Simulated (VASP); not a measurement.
# ZrB2 (P6/mmm) in VASP: notebook

Runs on ZrB2. Level: PBE. Tasks: relaxation of shape and atoms at fixed volume, relaxation of cell and atoms.

Program: VASP 6.6.1. These are calculated values, not measurements. Logs are shortened: lines on timing, memory, paths and dates and some standing lists are left out, and cuts for length are marked.

## (1) The cell of the first run

Symmetry: P6/mmm, No. 191, hexagonal system. Conventional cell: a = 3.150 Å, b = 3.150 Å, c = 3.519 Å, α = 90.00°, β = 90.00°, γ = 120.00°. Zr (site symmetry 6/mmm) has 12 B at 2.53 Å and 6 Zr at 3.15 Å within 3.3 Å. Within 2.4 Å of B (site symmetry -6m2) lie 3 B at 1.82 Å.

## (2) Relaxation of shape and atoms at fixed volume, PBE (volume scaled by 0.980)

Input file INCAR:

```
  ALGO = Normal
  EDIFF = 1E-6
  EDIFFG = -0.01
  ENCUT = 600
  GGA = PE
  IBRION = 2
  ISIF = 4
  ISMEAR = 0
  LASPH = T
  LCHARG = F
  LREAL = F
  LWAVE = F
  NELM = 60
  NSW = 60
  PREC = Accurate
  SIGMA = 0.05
```

Input file KPOINTS:

```
k-points
0
Gamma
  12 12 10
```

Input file POSCAR:

```
ZrB2
1.0
    3.1496758635      0.0000000000      0.0000000000
   -1.5748379317      2.7276993115      0.0000000000
    0.0000000000      0.0000000000      3.5190150801
Zr B
1 2
Direct
    0.0000000000      0.0000000000      0.0000000000
    0.3333333333      0.6666666667      0.5000000000
    0.6666666667      0.3333333333      0.5000000000
```

Potentials or basis: VASP PAW PBE potentials, release 64 (Zr_sv, B).

The run is started by

```sh
> cat potpaw_PBE.64/Zr_sv/POTCAR potpaw_PBE.64/B/POTCAR > POTCAR
> mpirun -np 1 vasp_std > vasp.out
```

OUTCAR:

```text
EDIFF = 1E-6
   EDIFFG = -0.01
   ENCUT = 600
   GGA = PE
   IBRION = 2
   ISIF = 4
   ISMEAR = 0
   LASPH = T
   LREAL = F
   NELM = 60
   NSW = 60
   PREC = Accurate

 ion  position               nearest neighbor table
   1  0.000  0.000  0.000-   2 2.53   3 2.53   2 2.53   3 2.53   2 2.53   2 2.53   3 2.53   3 2.53
                             3 2.53   3 2.53   2 2.53   2 2.53
   2  0.333  0.667  0.500-   3 1.82   3 1.82   3 1.82   1 2.53   1 2.53   1 2.53   1 2.53   1 2.53
                             1 2.53
   3  0.667  0.333  0.500-   2 1.82   2 1.82   2 1.82   1 2.53   1 2.53   1 2.53   1 2.53   1 2.53
                             1 2.53

  LATTYP: Found a hexagonal cell.
 ALAT       =     3.1496758635
 C/A-ratio  =     1.1172626113

  Lattice vectors:

 A1 = (   3.1496758635,   0.0000000000,   0.0000000000)
 A2 = (  -1.5748379317,   2.7276993115,   0.0000000000)
 A3 = (   0.0000000000,   0.0000000000,   3.5190150801)

Analysis of symmetry for initial positions (statically):
=====================================================================
 Subroutine PRICEL returns:
 Original cell was already a primitive cell.

 Routine SETGRP: Setting up the symmetry group for a
 hexagonal supercell.

 Subroutine GETGRP returns: Found 24 space group operations
 (whereof 24 operations were pure point group operations)
 out of a pool of 24 trial point group operations.

The static configuration has the point symmetry D_6h.

Analysis of symmetry for dynamics (positions and initial velocities):
=====================================================================
 Subroutine PRICEL returns:
 Original cell was already a primitive cell.

 Routine SETGRP: Setting up the symmetry group for a
 hexagonal supercell.

 Subroutine GETGRP returns: Found 24 space group operations
 (whereof 24 operations were pure point group operations)
 out of a pool of 24 trial point group operations.

The dynamic configuration has the point symmetry D_6h.

 Subroutine INISYM returns: Found 24 space group operations
 (whereof 24 operations are pure point group operations),
 and found     1 'primitive' translations

----------------------------------------------------------------------------------------

                                     Primitive cell

  volume of cell :      30.2332

  direct lattice vectors                    reciprocal lattice vectors
     3.149675864  0.000000000  0.000000000     0.317492988  0.183304662  0.000000000
    -1.574837932  2.727699311  0.000000000     0.000000000  0.366609324  0.000000000
     0.000000000  0.000000000  3.519015080     0.000000000  0.000000000  0.284170422

  length of vectors
     3.149675864  3.149675863  3.519015080     0.366609324  0.366609324  0.284170422

  position of ions in fractional coordinates (direct lattice)
     0.000000000  0.000000000  0.000000000
     0.333333333  0.666666667  0.500000000
     0.666666667  0.333333333  0.500000000

  ion indices of the primitive-cell ions
   primitive index   ion index
                 1           1
                 2           2
                 3           3

----------------------------------------------------------------------------------------

 KPOINTS: k-points

Automatic generation of k-mesh.
 Grid dimensions read from file:
 generate k-points for:   12   12   10

 Generating k-lattice:

  Cartesian coordinates                     Fractional coordinates (reciprocal lattice)
     0.026457749  0.015275388  0.000000000     0.083333333  0.000000000  0.000000000
     0.000000000  0.030550777  0.000000000     0.000000000  0.083333333  0.000000000
     0.000000000  0.000000000  0.028417042     0.000000000  0.000000000  0.100000000

  Length of vectors
[... 71 lines left out ...]
   EFERMI_NEDOS =   21; number of points for ismear=-14 and -15
   IALGO  =     38    algorithm
   IMIX   =      4    mixing-type and parameters
     AMIX     =   0.40;   BMIX     =  1.00
     AMIX_MAG =   1.60;   BMIX_MAG =  1.00
  volume/ion in A,a.u.               =      10.08        68.01
  Fermi-wavevector in a.u.,A,eV,Ry     =   1.377224  2.602576 25.806786  1.896745
  Thomas-Fermi vector in A             =   2.502397
   LORBIT       =      0    0 simple, 1 ext, 2 COOP (PROOUT), +10 PAW based schemes
   GGA     = PE    functional components
   LHFCALC =     F    Hartree Fock is set to
   AEXX    =    0.0000 exact exchange contribution
   IVDW    =     0    specifies the selected vdW correction
   LEPSILON=     F    determine dielectric tensor
   LRPA    =     F    only Hartree local field effects (RPA)
 conjugate gradient relaxation of ions
 non-spin polarized calculation
 Gauss-broadening in eV      SIGMA  =   0.05
  energy-cutoff  :      600.00
  volume of cell :       30.23
 maximum number of plane-waves:      1022
 NGX is ok and might be reduce to    28
   NGX = 13   NGY = 13   NGZ = 15

--------------------------------------- Ionic step        1  -------------------------------------------

 number of electron      18.0000000 magnetization

 Free energy of the ion-electron system (eV)
  ---------------------------------------------------
  ext. energy  EPLUGINS =         0.00000000
  ---------------------------------------------------
  free energy    TOTEN  =       -24.97116864 eV

  energy without entropy =      -24.97055747  energy(sigma->0) =      -24.97086306

------------------------ aborting loop because EDIFF is reached ----------------------------------------

  FORCE on cell =-STRESS in cart. coord.  units (eV):
  Direction    XX          YY          ZZ          XY          YZ          ZX
  --------------------------------------------------------------------------------------
  -------------------------------------------------------------------------------------
  Total        0.9939755      0.9939755      0.9337050      0.0000000     -0.0000000      0.0000000
  in kB       52.6747883     52.6747884     49.4808058      0.0000000     -0.0000000      0.0000000
  external PRESSURE =      51.6101275 kB  Pullay stress =       0.0000000 kB

 VOLUME and BASIS-vectors are now :
 -----------------------------------------------------------------------------
  energy-cutoff  :      600.00
  volume of cell :       30.23
      direct lattice vectors                 reciprocal lattice vectors
     3.149675864  0.000000000  0.000000000     0.317492988  0.183304662  0.000000000
    -1.574837932  2.727699311  0.000000000     0.000000000  0.366609324  0.000000000
     0.000000000  0.000000000  3.519015080     0.000000000  0.000000000  0.284170422

 POSITION                                       TOTAL-FORCE (eV/Angst)
 -----------------------------------------------------------------------------------
      0.00000      0.00000      0.00000        -0.000000      0.000000     -0.000000
     -0.00000      1.81847      1.75951         0.000000     -0.000000     -0.000000
      1.57484      0.90923      1.75951        -0.000000      0.000000      0.000000
 -----------------------------------------------------------------------------------
    total drift:                               -0.000000      0.000000      0.000000

  FREE ENERGIE OF THE ION-ELECTRON SYSTEM (eV)
  ---------------------------------------------------
  free  energy   TOTEN  =       -24.9711686445 eV

  energy  without entropy=      -24.9705574679  energy(sigma->0) =      -24.97086306

--------------------------------------- Ionic step        2  -------------------------------------------

 number of electron      18.0000000 magnetization

 Free energy of the ion-electron system (eV)
  ---------------------------------------------------
  ext. energy  EPLUGINS =         0.00000000
  ---------------------------------------------------
  free energy    TOTEN  =       -24.97118713 eV

  energy without entropy =      -24.97057964  energy(sigma->0) =      -24.97088338

 E-fermi :  10.8191     XC(G=0): -12.5223

 val. band max:       10.8159421017   @ k =   0.0833   0.0833   0.3000
 cond. band min:      10.8510021952   @ k =   0.0833   0.0833   0.3000
 fundamental gap:      0.0350600935
 Fermi energy:        10.8191175778

 k-point     1 :       0.0000    0.0000    0.0000
  band No.  band energies     occupation
      1     -37.8674      2.00000
      2     -16.0643      2.00000
      3     -15.4839      2.00000
      4     -15.4839      2.00000
      5      -2.0966      2.00000
      6       8.0595      2.00000
      7       8.0595      2.00000
      8       8.0871      2.00000
      9       8.3608      2.00000
     10      14.1910      0.00000
     11      14.1910      0.00000
     12      14.9615      0.00000
     13      14.9615      0.00000
[... 354 lines left out ...]
  band No.  band energies     occupation
      1     -37.7717      2.00000
      2     -16.2381      2.00000
      3     -15.9573      2.00000
      4     -15.6510      2.00000
      5      -0.0305      2.00000
      6       4.2233      2.00000
      7       7.1239      2.00000
      8       7.6612      2.00000
      9       8.4478      2.00000
     10      12.9537      0.00000
     11      13.3750      0.00000
     12      14.3826      0.00000
     13      15.0574      0.00000

 [... further k-points ...]

------------------------ aborting loop because EDIFF is reached ----------------------------------------

  FORCE on cell =-STRESS in cart. coord.  units (eV):
  Direction    XX          YY          ZZ          XY          YZ          ZX
  --------------------------------------------------------------------------------------
  -------------------------------------------------------------------------------------
  Total        0.9682392      0.9682392      0.9690826      0.0000000      0.0000000      0.0000000
  in kB       51.3109128     51.3109128     51.3556111      0.0000000      0.0000000      0.0000000
  external PRESSURE =      51.3258122 kB  Pullay stress =       0.0000000 kB

 VOLUME and BASIS-vectors are now :
 -----------------------------------------------------------------------------
  energy-cutoff  :      600.00
  volume of cell :       30.23
      direct lattice vectors                 reciprocal lattice vectors
     3.150693752  0.000000000  0.000000000     0.317390416  0.183245442  0.000000000
    -1.575346876  2.728580829  0.000000000    -0.000000000  0.366490884  0.000000000
     0.000000000 -0.000000000  3.516741684     0.000000000 -0.000000000  0.284354124

 POSITION                                       TOTAL-FORCE (eV/Angst)
 -----------------------------------------------------------------------------------
      3.15069      0.00000      3.51674         0.000000      0.000000      0.000000
     -0.00000      1.81905      1.75837         0.000000      0.000000      0.000000
      1.57535      0.90953      1.75837        -0.000000     -0.000000     -0.000000
 -----------------------------------------------------------------------------------
    total drift:                               -0.000000      0.000000      0.000000

  FREE ENERGIE OF THE ION-ELECTRON SYSTEM (eV)
  ---------------------------------------------------
  free  energy   TOTEN  =       -24.9711871296 eV

  energy  without entropy=      -24.9705796364  energy(sigma->0) =      -24.97088338

 reached required accuracy - stopping structural energy minimisation
```

Wall time 43 s (1 thread of AMD EPYC 9R45 (Zen 5), shared host); peak memory 0.17 GiB.

Results:

```
Free energy               : -24.9712 eV
Energy gained by relaxing : 0.0 meV/atom
Ionic steps               : 2
Pressure after relaxing   : 5.1 GPa
Band gap on the k mesh    : zero (band 9 reaches 11.29 eV, above the bottom of band 10 at 10.16 eV)
```

Final structure:
```xyz
3
Lattice="3.1507 0.0000 0.0000 -1.5753 2.7286 0.0000 0.0000 0.0000 3.5167" Properties=species:S:1:pos:R:3 pbc="T T T"
Zr    3.1507    0.0000    3.5167
B     0.0000    1.8191    1.7584
B     1.5753    0.9095    1.7584
```

(Part 1 of 2 ends here.)
